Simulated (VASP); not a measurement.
# CdMo (P4/nmm) in VASP: single point with PBE

Aim: the single point of CdMo with PBE.

Program: VASP 6.6.1. These are calculated values, not measurements. Logs are shortened: lines on timing, memory, paths and dates and some standing lists are left out, and cuts for length are marked.

**1. The cell of the first run**

The structure is tetragonal, space group P4/nmm (No. 129). The conventional cell has a = 2.920 Å, b = 2.920 Å, c = 9.002 Å, α = 90.00°, β = 90.00°, γ = 90.00°. Mo (site symmetry 4mm) has 8 Mo at 2.84 to 2.92 Å and 4 Cd at 3.13 Å within 3.7 Å. Cd (site symmetry 4mm) has 8 Cd at 2.92 to 3.12 Å and 4 Mo at 3.13 Å within 3.8 Å.

**2. Single point, PBE**

INCAR

```
SYSTEM = CdMo
PREC = Accurate
ENCUT = 500
EDIFF = 1E-6
ISMEAR = -1
SIGMA = 0.1
LREAL = .False.
LASPH = .True.
NELM = 120
ALGO = Normal
ISIF = 2
LWAVE = .False.
LCHARG = .False.
GGA = PE
NBANDS = 34
GGA_COMPAT = .False.
```

KPOINTS

```
regular mesh
0
Gamma
  11 11 4
  0 0 0
```

POSCAR

```
CdMo
1.0
    2.9196760000      0.0000000000      0.0000000000
    0.0000000000      2.9196760000      0.0000000000
    0.0000000000      0.0000000000      9.0023340000
Mo Cd
2 2
Direct
    0.0000000000      0.5000000000      0.6080000000
    0.5000000000      0.0000000000      0.3920000000
    0.0000000000      0.5000000000      0.1300000000
    0.5000000000      0.0000000000      0.8700000000
```

Potentials or basis: VASP PAW PBE potentials, release 64 (Mo_sv, Cd).

Command:

```
$ cat potpaw_PBE.64/Mo_sv/POTCAR potpaw_PBE.64/Cd/POTCAR > POTCAR
$ mpirun -np 1 vasp_std > vasp.out
```

OUTCAR:

```text
SYSTEM = CdMo
   PREC = Accurate
   ENCUT = 500
   EDIFF = 1E-6
   ISMEAR = -1
   LREAL = .False.
   LASPH = .True.
   NELM = 120
   ISIF = 2
   GGA = PE

 ion  position               nearest neighbor table
   1  0.000  0.500  0.608-   2 2.84   2 2.84   2 2.84   2 2.84   4 3.13   4 3.13   4 3.13   4 3.13

   2  0.500  0.000  0.392-   1 2.84   1 2.84   1 2.84   1 2.84   3 3.13   3 3.13   3 3.13   3 3.13

   3  0.000  0.500  0.130-   4 3.12   4 3.12   4 3.12   4 3.12   2 3.13   2 3.13   2 3.13   2 3.13

   4  0.500  0.000  0.870-   3 3.12   3 3.12   3 3.12   3 3.12   1 3.13   1 3.13   1 3.13   1 3.13

  LATTYP: Found a simple tetragonal cell.
 ALAT       =     2.9196760000
 C/A-ratio  =     3.0833332192

  Lattice vectors:

 A1 = (   2.9196760000,   0.0000000000,   0.0000000000)
 A2 = (   0.0000000000,   2.9196760000,   0.0000000000)
 A3 = (   0.0000000000,   0.0000000000,   9.0023340000)

Analysis of symmetry for initial positions (statically):
=====================================================================
 Subroutine PRICEL returns:
 Original cell was already a primitive cell.

 Routine SETGRP: Setting up the symmetry group for a
 simple tetragonal supercell.

 Subroutine GETGRP returns: Found 16 space group operations
 (whereof  8 operations were pure point group operations)
 out of a pool of 16 trial point group operations.

The static configuration has the point symmetry D_2d.
 The point group associated with its full space group is D_4h.

Analysis of symmetry for dynamics (positions and initial velocities):
=====================================================================
 Subroutine PRICEL returns:
 Original cell was already a primitive cell.

 Routine SETGRP: Setting up the symmetry group for a
 simple tetragonal supercell.

 Subroutine GETGRP returns: Found 16 space group operations
 (whereof  8 operations were pure point group operations)
 out of a pool of 16 trial point group operations.

The dynamic configuration has the point symmetry D_2d.
 The point group associated with its full space group is D_4h.

 Subroutine INISYM returns: Found 16 space group operations
 (whereof  8 operations are pure point group operations),
 and found     1 'primitive' translations

----------------------------------------------------------------------------------------

                                     Primitive cell

  volume of cell :      76.7405

  direct lattice vectors                    reciprocal lattice vectors
     2.919676000  0.000000000  0.000000000     0.342503757  0.000000000  0.000000000
     0.000000000  2.919676000  0.000000000     0.000000000  0.342503757  0.000000000
     0.000000000  0.000000000  9.002334000     0.000000000  0.000000000  0.111082304

  length of vectors
     2.919676000  2.919676000  9.002334000     0.342503757  0.342503757  0.111082304

  position of ions in fractional coordinates (direct lattice)
     0.000000000  0.500000000  0.608000000
     0.500000000  0.000000000  0.392000000
     0.000000000  0.500000000  0.130000000
     0.500000000  0.000000000  0.870000000

  ion indices of the primitive-cell ions
   primitive index   ion index
                 1           1
                 2           2
                 3           3
                 4           4

----------------------------------------------------------------------------------------

 KPOINTS: regular mesh

Automatic generation of k-mesh.
 Grid dimensions read from file:
 generate k-points for:   11   11    4

 Generating k-lattice:

  Cartesian coordinates                     Fractional coordinates (reciprocal lattice)
     0.031136705  0.000000000  0.000000000     0.090909091  0.000000000  0.000000000
     0.000000000  0.031136705  0.000000000     0.000000000  0.090909091  0.000000000
     0.000000000  0.000000000  0.027770576     0.000000000  0.000000000  0.250000000

  Length of vectors
     0.031136705  0.031136705  0.027770576

  Shift w.r.t. Gamma in fractional coordinates (k-lattice)
     0.000000000  0.000000000  0.000000000

 Subroutine IBZKPT returns following result:
 ===========================================

 Found     63 irreducible k-points:

 Following reciprocal coordinates:
            Coordinates               Weight
  0.000000  0.000000  0.000000      1.000000
  0.090909  0.000000  0.000000      4.000000
  0.181818  0.000000  0.000000      4.000000
  0.272727  0.000000  0.000000      4.000000
  0.363636  0.000000  0.000000      4.000000
  0.454545  0.000000  0.000000      4.000000
[... 16 lines left out ...]
  0.090909  0.000000  0.250000      8.000000
  0.181818  0.000000  0.250000      8.000000
 [... further k-points ...]
   k-points           NKPTS =     63   k-points in BZ     NKDIM =     63   number of bands    NBANDS=     34
   number of dos      NEDOS =    301   number of ions     NIONS =      4
   total plane-waves  NPLWV =  40320
   dimension x,y,z NGX =    24 NGY =   24 NGZ =   70
   dimension x,y,z NGXF=    48 NGYF=   48 NGZF=  140
   ions per type =               2   2
   NGX,Y,Z   is equivalent  to a cutoff of  13.67, 13.67, 12.93 a.u.
   NGXF,Y,Z  is equivalent  to a cutoff of  27.33, 27.33, 25.85 a.u.
 SYSTEM =  CdMo
   PREC   = accura    normal or accurate (medium, high low for compatibility)
   ISTART =      0    job   : 0-new  1-cont  2-samecut
   ICHARG =      2    charge: 1-file 2-atom 10-const
   ISPIN  =      1    spin polarized calculation?
   LNONCOLLINEAR =      F non collinear calculations
   LSORBIT =      F    spin-orbit coupling
   LASPH  =      T    aspherical Exc in radial PAW
   ENCUT  =  500.0 eV  36.75 Ry    6.06 a.u.   5.32  5.32 16.41*2*pi/ulx,y,z
   NELM   =    120;   NELMIN=  2; NELMDL= -5     # of ELM steps
   EDIFF  = 0.1E-05   stopping-criterion for ELM
   LREAL  =      F    real-space projection
   EDIFFG = 0.1E-04   stopping-criterion for IOM
   NSW    =      0    number of steps for IOM
   IBRION =     -1    ionic relax: 0-MD 1-quasi-New 2-CG
   NFREE  =      0    steps in history (QN), initial steepest desc. (CG)
   ISIF   =      2    stress and relaxation
   ISYM   =      2    0-nonsym 1-usesym 2-fastsym
   POTIM  = 0.5000    time-step for ionic-motion
   TEBEG  =    0.0;   TEEND  =   0.0 temperature during run
   PSTRESS=    0.0 pullay stress
   NELECT =      52.0000    total number of electrons
   NUPDOWN=      -1.0000    fix difference up-down
   EMIN   =  10.00;   EMAX   =-10.00  energy-range for DOS
   EFERMI =   0.00;   METHOD = LEGACY
   ISMEAR =    -1;   SIGMA  =   0.10  broadening in eV -4-tet -1-fermi 0-gaus
   EFERMI_NEDOS =   21; number of points for ismear=-14 and -15
   IALGO  =     38    algorithm
   IMIX   =      4    mixing-type and parameters
     AMIX     =   0.40;   BMIX     =  1.00
     AMIX_MAG =   1.60;   BMIX_MAG =  1.00
  volume/ion in A,a.u.               =      19.19       129.47
  Fermi-wavevector in a.u.,A,eV,Ry     =   1.437919  2.717273 28.131562  2.067611
  Thomas-Fermi vector in A             =   2.556943
   LORBIT       =      0    0 simple, 1 ext, 2 COOP (PROOUT), +10 PAW based schemes
   GGA     = PE    functional components
   LHFCALC =     F    Hartree Fock is set to
   AEXX    =    0.0000 exact exchange contribution
   IVDW    =     0    specifies the selected vdW correction
   LEPSILON=     F    determine dielectric tensor
   LRPA    =     F    only Hartree local field effects (RPA)
 non-spin polarized calculation
  energy-cutoff  :      500.00
  volume of cell :       76.74
 maximum number of plane-waves:      1975
 NGX is ok and might be reduce to    24

 number of electron      51.9999989 magnetization

 Free energy of the ion-electron system (eV)
  ---------------------------------------------------
  ext. energy  EPLUGINS =         0.00000000
  ---------------------------------------------------
  free energy    TOTEN  =       -21.52136833 eV

  energy without entropy =      -21.33121523  energy(sigma->0) =      -21.42629178

 E-fermi :   6.4642     XC(G=0): -11.9336

 val. band max:        6.4637083656   @ k =   0.0000   0.0000   0.0000
 cond. band min:       6.4691474910   @ k =   0.0000   0.0000   0.2500
 fundamental gap:      0.0054391253
 Fermi energy:         6.4642486791

 k-point     1 :       0.0000    0.0000    0.0000
  band No.  band energies     occupation
      1     -54.3907      2.00000
      2     -54.2496      2.00000
      3     -28.7411      2.00000
      4     -28.2054      2.00000
      5     -28.1992      2.00000
      6     -28.1992      2.00000
[... 26 lines left out ...]
     33      10.9287      0.00000
     34      16.1377      0.00000

 k-point     2 :       0.0909    0.0000    0.0000
  band No.  band energies     occupation
      1     -54.3839      2.00000
      2     -54.2484      2.00000
      3     -28.7333      2.00000
      4     -28.2978      2.00000
      5     -28.1908      2.00000
      6     -28.1498      2.00000
[... 26 lines left out ...]
     33      11.0323      0.00000
     34      14.6385      0.00000

 k-point     3 :       0.1818    0.0000    0.0000
  band No.  band energies     occupation
      1     -54.3649      2.00000
      2     -54.2459      2.00000
      3     -28.7160      2.00000
      4     -28.4299      2.00000
      5     -28.1671      2.00000
      6     -28.1334      2.00000
[... 26 lines left out ...]
     33      11.1208      0.00000
     34      12.4203      0.00000
[... 704 lines left out ...]
 k-point    23 :       0.0909    0.0000    0.2500
  band No.  band energies     occupation
      1     -54.3839      2.00000
      2     -54.2484      2.00000
      3     -28.7333      2.00000
      4     -28.2978      2.00000
      5     -28.1908      2.00000
      6     -28.1498      2.00000
[... 26 lines left out ...]
     33      11.9500      0.00000
     34      14.8194      0.00000

 k-point    24 :       0.1818    0.0000    0.2500
  band No.  band energies     occupation
      1     -54.3649      2.00000
      2     -54.2459      2.00000
      3     -28.7160      2.00000
      4     -28.4299      2.00000
      5     -28.1671      2.00000
      6     -28.1334      2.00000
[... 26 lines left out ...]
     33      11.8185      0.00000
     34      13.1322      0.00000

 [... further k-points ...]

------------------------ aborting loop because EDIFF is reached ----------------------------------------

  FORCE on cell =-STRESS in cart. coord.  units (eV):
  Direction    XX          YY          ZZ          XY          YZ          ZX
  --------------------------------------------------------------------------------------
  -------------------------------------------------------------------------------------
  Total       -2.9288299     -2.9288299     -2.5629806      0.0000000      0.0000000     -0.0000000
  in kB      -61.1477238    -61.1477238    -53.5095696      0.0000000      0.0000000     -0.0000000
  external PRESSURE =     -58.6016724 kB  Pullay stress =       0.0000000 kB

 VOLUME and BASIS-vectors are now :
 -----------------------------------------------------------------------------
  energy-cutoff  :      500.00
  volume of cell :       76.74
      direct lattice vectors                 reciprocal lattice vectors
     2.919676000  0.000000000  0.000000000     0.342503757  0.000000000  0.000000000
     0.000000000  2.919676000  0.000000000     0.000000000  0.342503757  0.000000000
     0.000000000  0.000000000  9.002334000     0.000000000  0.000000000  0.111082304

 POSITION                                       TOTAL-FORCE (eV/Angst)
 -----------------------------------------------------------------------------------
      0.00000      1.45984      5.47342        -0.000000     -0.000000     -0.129714
      1.45984      0.00000      3.52891         0.000000     -0.000000      0.129714
      0.00000      1.45984      1.17030         0.000000      0.000000      0.617782
      1.45984      0.00000      7.83203         0.000000     -0.000000     -0.617782
 -----------------------------------------------------------------------------------
    total drift:                                0.000000      0.000000      0.000000

  FREE ENERGIE OF THE ION-ELECTRON SYSTEM (eV)
  ---------------------------------------------------
  free  energy   TOTEN  =       -21.5213683312 eV

  energy  without entropy=      -21.3312152336  energy(sigma->0) =      -21.42629178
```

Run time: 2.6 min. Hardware: 1 thread of Intel Xeon (Emerald Rapids), shared host; peak memory 0.27 GiB.

Results:

```
Free energy            : -21.5214 eV
Pressure               : -5.9 GPa
Largest force          : 0.618 eV/Å
Band gap on the k mesh : zero (bands 26 and 27 overlap by 1.66 eV)
```

Forces on the atoms (eV/Å):
```
Mo   0.000  0.000 -0.130
Mo   0.000  0.000  0.130
Cd   0.000  0.000  0.618
Cd   0.000  0.000 -0.618
```

Caveat: the cell stands under tension.
